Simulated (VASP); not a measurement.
# Ge16N (a cell with a defect) in VASP: further runs

The runs below take Ge16N (a cell with a defect) through single point, with PBE+D3(BJ).

Program: VASP 6.6.1. These are calculated values, not measurements. Logs are shortened: lines on timing, memory, paths and dates and some standing lists are left out, and cuts for length are marked.

## Step 1: The cell of the first run

The cell holds a defect, 17 atoms: a = 8.004 Å, b = 8.004 Å, c = 8.004 Å, α = 60.00°, β = 60.00°, γ = 60.00°.

## Step 2: Single point, PBE+D3(BJ)

Contents of INCAR:

```
  PREC = Accurate
  ENCUT = 520
  EDIFF = 1E-6
  ISMEAR = -1
  SIGMA = 0.15
  LREAL = Auto
  LASPH = T
  NELM = 60
  ALGO = Normal
  ISIF = 2
  LWAVE = F
  LCHARG = T
  GGA = PE
  IVDW = 12
  LELF = T
  LVHAR = T
  NBANDS = 128
```

Contents of KPOINTS:

```
regular mesh
0
Gamma
  2 2 2
```

Contents of POSCAR:

```
Ge16N
1.0
    0.0000000000      5.6600000000      5.6600000000
    5.6600000000      0.0000000000      5.6600000000
    5.6600000000      5.6600000000      0.0000000000
Ge N
16 1
Direct
    0.0240812721      0.0110600707      0.0076678445
    0.1656007067      0.1368904594      0.0838162544
    0.0093109541     -0.0384982332      0.4331625442
    0.0609098940      0.0171466431      0.6677826855
    0.0244346290      0.5183038869     -0.0418021201
    0.1412102473      0.6426943463      0.0926413428
    0.0361572438      0.5188250883      0.4400618375
    0.1911484099      0.6301766784      0.5787455830
    0.5526855124      0.0057420495      0.0012014134
    0.6499646643      0.1454593640      0.0919434629
    0.4603533569      0.0439399293      0.4969257951
    0.6332950530      0.1166696113      0.6339664311
    0.5125265018      0.4964664311      0.0052120141
    0.6561395760      0.6127296820      0.1247791519
    0.5598674912      0.4582950530      0.5176413428
    0.6454858657      0.6333657244      0.6251148410
    0.1714664311      0.2362367491      0.5111130742
```

Potentials or basis: VASP PAW PBE potentials, release 64 (Ge_d, N).

Launch:

```sh
$ cat potpaw_PBE.64/Ge_d/POTCAR potpaw_PBE.64/N/POTCAR > POTCAR
$ mpirun -np 1 vasp_std > vasp.out
```

OUTCAR:

```text
PREC = Accurate
   ENCUT = 520
   EDIFF = 1E-6
   ISMEAR = -1
   LREAL = Auto
   LASPH = T
   NELM = 60
   ISIF = 2
   GGA = PE
   IVDW = 12
 IVDW          = 12

 ion  position               nearest neighbor table
   1  0.024  0.011  0.008-   2 2.26   6 2.43  10 2.46   4 2.56
   2  0.166  0.137  0.084-   1 2.26   3 2.38   5 2.50   9 2.56
   3  0.009  0.962  0.433-   8 2.29   2 2.38   4 2.39  12 2.57
   4  0.061  0.017  0.668-  17 1.92   3 2.39   1 2.56  11 2.86
   5  0.024  0.518  0.958-  14 2.43   6 2.46   2 2.50   8 2.50
   6  0.141  0.643  0.093-   7 2.27   1 2.43  13 2.44   5 2.46
   7  0.036  0.519  0.440-  17 1.87   6 2.27  16 2.58   8 2.65
   8  0.191  0.630  0.579-   3 2.29  15 2.45   5 2.50   7 2.65
   9  0.553  0.006  0.001-  10 2.15  12 2.43   2 2.56  14 2.58
  10  0.650  0.145  0.092-   9 2.15  13 2.30   1 2.46  11 2.67
  11  0.460  0.044  0.497-  17 2.02  12 2.53  10 2.67  16 2.71   4 2.86
  12  0.633  0.117  0.634-  15 2.25   9 2.43  11 2.53   3 2.57
  13  0.513  0.496  0.005-  10 2.30   6 2.44  14 2.48  16 2.49
  14  0.656  0.613  0.125-   5 2.43  13 2.48  15 2.58   9 2.58
  15  0.560  0.458  0.518-  12 2.25  16 2.43   8 2.45  14 2.58
  16  0.645  0.633  0.625-  15 2.43  13 2.49   7 2.58  11 2.71
  17  0.171  0.236  0.511-   7 1.87   4 1.92  11 2.02

  LATTYP: Found a face centered cubic cell.
 ALAT       =    11.3200000000

  Lattice vectors:

 A1 = (   0.0000000000,   5.6600000000,   5.6600000000)
 A2 = (   5.6600000000,   0.0000000000,   5.6600000000)
 A3 = (   5.6600000000,   5.6600000000,   0.0000000000)

Analysis of symmetry for initial positions (statically):
=====================================================================
 Subroutine PRICEL returns:
 Original cell was already a primitive cell.

 Routine SETGRP: Setting up the symmetry group for a
 face centered cubic supercell.

 Subroutine GETGRP returns: Found  1 space group operations
 (whereof  1 operations were pure point group operations)
 out of a pool of 48 trial point group operations.

The static configuration has the point symmetry C_1 .

Analysis of symmetry for dynamics (positions and initial velocities):
=====================================================================
 Subroutine PRICEL returns:
 Original cell was already a primitive cell.

 Routine SETGRP: Setting up the symmetry group for a
 face centered cubic supercell.

 Subroutine GETGRP returns: Found  1 space group operations
 (whereof  1 operations were pure point group operations)
 out of a pool of 48 trial point group operations.

The dynamic configuration has the point symmetry C_1 .

 Subroutine INISYM returns: Found  1 space group operations
 (whereof  1 operations are pure point group operations),
 and found     1 'primitive' translations

----------------------------------------------------------------------------------------

                                     Primitive cell

  volume of cell :     362.6430

  direct lattice vectors                    reciprocal lattice vectors
     0.000000000  5.660000000  5.660000000    -0.088339223  0.088339223  0.088339223
     5.660000000  0.000000000  5.660000000     0.088339223 -0.088339223  0.088339223
     5.660000000  5.660000000  0.000000000     0.088339223  0.088339223 -0.088339223

  length of vectors
     8.004448763  8.004448763  8.004448763     0.153008022  0.153008022  0.153008022

  position of ions in fractional coordinates (direct lattice)
     0.024081272  0.011060071  0.007667844
     0.165600707  0.136890459  0.083816254
     0.009310954  0.961501767  0.433162544
     0.060909894  0.017146643  0.667782686
     0.024434629  0.518303887  0.958197880
     0.141210247  0.642694346  0.092641343
[... 9 lines left out ...]
     0.645485866  0.633365724  0.625114841
     0.171466431  0.236236749  0.511113074

  ion indices of the primitive-cell ions
   primitive index   ion index
                 1           1
                 2           2
                 3           3
                 4           4
                 5           5
                 6           6
[... 9 lines left out ...]
                16          16
                17          17

----------------------------------------------------------------------------------------

 KPOINTS: regular mesh

Automatic generation of k-mesh.
 Grid dimensions read from file:
 generate k-points for:    2    2    2

 Generating k-lattice:

  Cartesian coordinates                     Fractional coordinates (reciprocal lattice)
    -0.044169611  0.044169611  0.044169611     0.500000000  0.000000000  0.000000000
     0.044169611 -0.044169611  0.044169611     0.000000000  0.500000000  0.000000000
     0.044169611  0.044169611 -0.044169611     0.000000000  0.000000000  0.500000000

  Length of vectors
     0.076504011  0.076504011  0.076504011

  Shift w.r.t. Gamma in fractional coordinates (k-lattice)
     0.000000000  0.000000000  0.000000000

 Subroutine IBZKPT returns following result:
 ===========================================

 Found      8 irreducible k-points:

 Following reciprocal coordinates:
            Coordinates               Weight
  0.000000  0.000000  0.000000      1.000000
  0.500000  0.000000  0.000000      1.000000
  0.000000  0.500000  0.000000      1.000000
  0.000000  0.000000  0.500000      1.000000
  0.500000  0.500000  0.500000      1.000000
  0.500000  0.500000  0.000000      1.000000
  0.000000  0.500000  0.500000      1.000000
  0.500000  0.000000  0.500000      1.000000
   k-points           NKPTS =      8   k-points in BZ     NKDIM =      8   number of bands    NBANDS=    128
   number of dos      NEDOS =    301   number of ions     NIONS =     17
   total plane-waves  NPLWV = 216000
   dimension x,y,z NGX =    60 NGY =   60 NGZ =   60
   dimension x,y,z NGXF=   120 NGYF=  120 NGZF=  120
   ions per type =              16   1
   NGX,Y,Z   is equivalent  to a cutoff of  12.46, 12.46, 12.46 a.u.
   NGXF,Y,Z  is equivalent  to a cutoff of  24.92, 24.92, 24.92 a.u.
 SYSTEM =  unknown system
   PREC   = accura    normal or accurate (medium, high low for compatibility)
   ISTART =      0    job   : 0-new  1-cont  2-samecut
   ICHARG =      2    charge: 1-file 2-atom 10-const
   ISPIN  =      1    spin polarized calculation?
   LNONCOLLINEAR =      F non collinear calculations
   LSORBIT =      F    spin-orbit coupling
   LASPH  =      T    aspherical Exc in radial PAW
   ENCUT  =  520.0 eV  38.22 Ry    6.18 a.u.  14.88 14.88 14.88*2*pi/ulx,y,z
   NELM   =     60;   NELMIN=  2; NELMDL= -5     # of ELM steps
   EDIFF  = 0.1E-05   stopping-criterion for ELM
   LREAL  =      T    real-space projection
   EDIFFG = 0.1E-04   stopping-criterion for IOM
   NSW    =      0    number of steps for IOM
   IBRION =     -1    ionic relax: 0-MD 1-quasi-New 2-CG
   NFREE  =      0    steps in history (QN), initial steepest desc. (CG)
   ISIF   =      2    stress and relaxation
   ISYM   =      2    0-nonsym 1-usesym 2-fastsym
   POTIM  = 0.5000    time-step for ionic-motion
   TEBEG  =    0.0;   TEEND  =   0.0 temperature during run
   PSTRESS=    0.0 pullay stress
   NELECT =     229.0000    total number of electrons
   NUPDOWN=      -1.0000    fix difference up-down
   EMIN   =  10.00;   EMAX   =-10.00  energy-range for DOS
   EFERMI =   0.00;   METHOD = LEGACY
   ISMEAR =    -1;   SIGMA  =   0.15  broadening in eV -4-tet -1-fermi 0-gaus
   EFERMI_NEDOS =   21; number of points for ismear=-14 and -15
   IALGO  =     38    algorithm
   IMIX   =      4    mixing-type and parameters
     AMIX     =   0.40;   BMIX     =  1.00
     AMIX_MAG =   1.60;   BMIX_MAG =  1.00
  volume/ion in A,a.u.               =      21.33       143.96
  Fermi-wavevector in a.u.,A,eV,Ry     =   1.404517  2.654152 26.839765  1.972667
  Thomas-Fermi vector in A             =   2.527070
   LORBIT       =      0    0 simple, 1 ext, 2 COOP (PROOUT), +10 PAW based schemes
   GGA     = PE    functional components
   LHFCALC =     F    Hartree Fock is set to
   AEXX    =    0.0000 exact exchange contribution
   IVDW    =    12    specifies the selected vdW correction
   LEPSILON=     F    determine dielectric tensor
   LRPA    =     F    only Hartree local field effects (RPA)
 non-spin polarized calculation
  energy-cutoff  :      520.00
  volume of cell :      362.64
 maximum number of plane-waves:      9841
 NGX is ok and might be reduce to    60

 number of electron     229.0000041 magnetization

 Free energy of the ion-electron system (eV)
  ---------------------------------------------------
  ext. energy  EPLUGINS =         0.00000000
  ---------------------------------------------------
  free energy    TOTEN  =       -73.99659887 eV

  energy without entropy =      -73.62119187  energy(sigma->0) =      -73.80889537

 E-fermi :   5.0570     XC(G=0): -10.0784

 val. band max:        4.9996192789   @ k =   0.0000   0.0000   0.0000
 cond. band min:       5.1398301957   @ k =   0.0000   0.0000   0.5000
 fundamental gap:      0.1402109168
 Fermi energy:         5.0570403497

 k-point     1 :       0.0000    0.0000    0.0000
  band No.  band energies     occupation
      1     -20.0729      2.00000
      2     -19.9073      2.00000
      3     -19.8881      2.00000
      4     -19.8705      2.00000
      5     -19.8623      2.00000
      6     -19.8282      2.00000
[... 118 lines left out ...]
    125       7.1811      0.00000
    126       7.3706      0.00000

 k-point     2 :       0.5000    0.0000    0.0000
  band No.  band energies     occupation
      1     -20.0735      2.00000
      2     -19.9135      2.00000
      3     -19.8896      2.00000
      4     -19.8706      2.00000
      5     -19.8574      2.00000
      6     -19.8300      2.00000
[... 892 lines left out ...]
    125       8.7882      0.00000
    126       8.9568      0.00000
 [bands above 126 left out]

------------------------ aborting loop because EDIFF is reached ----------------------------------------

 Edisp (eV)   -4.96466

 E8    (eV) :    -2.1970

  FORCE on cell =-STRESS in cart. coord.  units (eV):
  Direction    XX          YY          ZZ          XY          YZ          ZX
  --------------------------------------------------------------------------------------
  -------------------------------------------------------------------------------------
  Total      11.08032    10.80655    13.74817     4.33697    -1.20321     6.92917
  in kB      48.95349    47.74395    60.74018    19.16098    -5.31586    30.61348
  external pressure =       52.48 kB  Pullay stress =        0.00 kB

 VOLUME and BASIS-vectors are now :
 -----------------------------------------------------------------------------
  energy-cutoff  :      520.00
  volume of cell :      362.64
      direct lattice vectors                 reciprocal lattice vectors
     0.000000000  5.660000000  5.660000000    -0.088339223  0.088339223  0.088339223
     5.660000000  0.000000000  5.660000000     0.088339223 -0.088339223  0.088339223
     5.660000000  5.660000000  0.000000000     0.088339223  0.088339223 -0.088339223

 POSITION                                       TOTAL-FORCE (eV/Angst)
 -----------------------------------------------------------------------------------
      0.10600      0.17970      0.19890        -1.178276     -1.342169     -1.490624
      1.24920      1.41170      1.71210         0.836255      0.893326      2.387356
      7.89380      2.50440      5.49480         0.818428     -1.817746     -0.307045
      3.87670      4.12440      0.44180         1.032924      0.637753      1.126904
      8.35700      5.56170      3.07190        -0.398087      0.173227      0.032822
      4.16200      1.32360      4.43690        -0.867028     -0.734001      0.856703
[... 9 lines left out ...]
      7.12300      7.19160      7.23830         0.075766     -0.090124      0.492630
      4.23000      3.86340      2.30760        -0.795959      0.790662     -0.418341
 -----------------------------------------------------------------------------------
    total drift:                               -0.003433     -0.001497     -0.003791

  FREE ENERGIE OF THE ION-ELECTRON SYSTEM (eV)
  ---------------------------------------------------
  free  energy   TOTEN  =       -78.9612583325 eV

  energy  without entropy=      -78.5858513327  energy(sigma->0) =      -78.77355483
```

Run time: 17 min. Hardware: 1 thread of Intel Xeon Platinum 8259CL at 2.50GHz (Skylake/Cascade Lake), shared host; peak memory 0.6 GiB.

What came out:

| Property | Result |
| --- | --- |
| Free energy | -78.9613 eV |
| Pressure | 5.2 GPa |
| Largest force | 4.629 eV/Å |
| Band gap on the k mesh | zero (an odd number of electrons rules out a gap without spin polarisation) |
| Dispersion energy per atom | -0.292 eV |

Forces on the atoms (eV/Å):
```
Ge  -1.178 -1.342 -1.491
Ge   0.836  0.893  2.387
Ge   0.818 -1.818 -0.307
Ge   1.033  0.638  1.127
Ge  -0.398  0.173  0.033
Ge  -0.867 -0.734  0.857
Ge   1.566  1.799 -1.051
Ge  -0.892  0.726 -1.522
Ge  -2.539 -1.884 -3.381
Ge   2.121  3.216  1.129
Ge  -0.183 -0.501  0.262
Ge  -1.689  0.587 -1.113
Ge   0.730 -0.830  1.179
Ge   0.683 -0.022 -0.045
Ge   0.679 -1.602  1.862
Ge   0.076 -0.090  0.493
N   -0.796  0.791 -0.418
```

Caveat: the k points lie up to 0.48 Å⁻¹ apart, too coarse for converged energies and pressures of a metal; an odd number of electrons without spin polarisation forces a metal; a magnetic or distorted state may lie lower.

## Step 3: Single point, PBE+D3(BJ)

Contents of INCAR:

```
SYSTEM = Ge16N
PREC = Accurate
ENCUT = 520
EDIFF = 1E-7
ISMEAR = -1
SIGMA = 0.15
LREAL = Auto
LASPH = .True.
NELM = 100
ALGO = Normal
ISIF = 2
LWAVE = .False.
LCHARG = .False.
GGA = PE
IVDW = 12
NBANDS = 128
```

Contents of KPOINTS:

```
Automatic mesh
0
Gamma
  2 2 2
  0 0 0
```

Contents of POSCAR:

```
Ge16N
1.0
    0.0000000000      5.6600000000      5.6600000000
    5.6600000000      0.0000000000      5.6600000000
    5.6600000000      5.6600000000      0.0000000000
Ge N
16 1
Direct
    0.0215106007      0.0324116608     -0.0264399293
    0.1696819788      0.1603180212      0.0892049470
   -0.0256978799     -0.0373409894      0.4086307420
    0.0605918728      0.0194257951      0.6687720848
    0.0403268551      0.5241784452     -0.0694787986
    0.1323586572      0.6629593640      0.0697261484
    0.0682332155      0.5009717314      0.4652120141
    0.2093109541      0.6438515901      0.5582862191
    0.5419434629     -0.0186395760      0.0364310954
    0.6716342756      0.1614575972      0.0818992933
    0.4813780919      0.0018021201      0.4865724382
    0.6509452297      0.0578356890      0.6618639576
    0.5091077739      0.5413515901     -0.0466342756
    0.6768816254      0.6150265018      0.1122703180
    0.5584187279      0.4385954064      0.5446731449
    0.6738339223      0.6478268551      0.5869611307
    0.1949293286      0.1868021201      0.5147349823
```

Potentials or basis: VASP PAW PBE potentials, release 64 (Ge_d, N).

Launch:

```sh
$ cat potpaw_PBE.64/Ge_d/POTCAR potpaw_PBE.64/N/POTCAR > POTCAR
$ mpirun -np 1 vasp_std > vasp.out
```

Wall time 18 min (1 thread of Intel Xeon Platinum 8259CL at 2.50GHz (Skylake/Cascade Lake), shared host); peak memory 0.6 GiB.

The run converged. Its results:

* Free energy: -78.8746 eV
* Pressure: 4.0 GPa
* Largest force: 4.003 eV/Å
* Band gap on the k mesh: zero (an odd number of electrons rules out a gap without spin polarisation)
* Dispersion energy per atom: -0.292 eV

Forces in eV/Å, atoms in the order of the input:
```
Ge   0.601  2.058  0.749
Ge  -0.660  0.157 -0.077
Ge  -0.360 -0.184  0.103
Ge  -1.147 -0.940 -3.138
Ge   0.325 -0.155  0.194
Ge   0.306  1.252 -0.226
Ge  -1.067 -0.367 -0.456
Ge   0.072  0.210 -0.414
Ge  -0.168 -0.516 -0.265
Ge   1.847 -0.532 -1.157
Ge   0.999 -1.024  1.807
Ge   0.465 -1.017 -0.288
Ge   0.552  1.045  0.053
Ge   0.121 -0.091 -1.464
Ge  -0.840 -0.363  1.026
Ge  -1.291  0.740 -0.433
N    0.246 -0.273  3.986
```

Stress tensor (GPa, compression positive):
```
 3.72 -0.52 -0.60
-0.52  2.36  0.33
-0.60  0.33  5.79
```

Levels at points of the mesh, in eV from the Fermi level:
| k point | band 112 | band 113 | band 114 | band 115 | band 116 | band 117 |
| --- | --- | --- | --- | --- | --- | --- |
| (0.00, 0.00, 0.00) | -0.82 | -0.68 | -0.56 | -0.21 | -0.14 | 0.00 |
| (0.50, 0.00, 0.00) | -0.82 | -0.60 | -0.09 | 0.15 | 0.70 | 0.78 |
| (0.00, 0.50, 0.00) | -0.68 | -0.50 | -0.22 | 0.23 | 0.38 | 0.59 |
| (0.00, 0.00, 0.50) | -1.00 | -0.66 | -0.43 | -0.13 | 0.24 | 0.42 |
| (0.50, 0.50, 0.50) | -1.08 | -0.78 | -0.35 | -0.14 | 0.31 | 0.67 |
| (0.50, 0.50, 0.00) | -1.08 | -0.81 | -0.37 | 0.28 | 0.53 | 0.94 |
| (0.00, 0.50, 0.50) | -1.10 | -1.06 | -0.84 | 0.84 | 0.92 | 1.19 |
| (0.50, 0.00, 0.50) | -1.17 | -0.98 | -0.70 | 0.70 | 1.03 | 1.16 |

Caveat: the k points lie up to 0.48 Å⁻¹ apart, too coarse for converged energies and pressures of a metal; an odd number of electrons without spin polarisation forces a metal; a magnetic or distorted state may lie lower.

The gap in the log of VASP goes by the Fermi energy; the results here count the filled bands.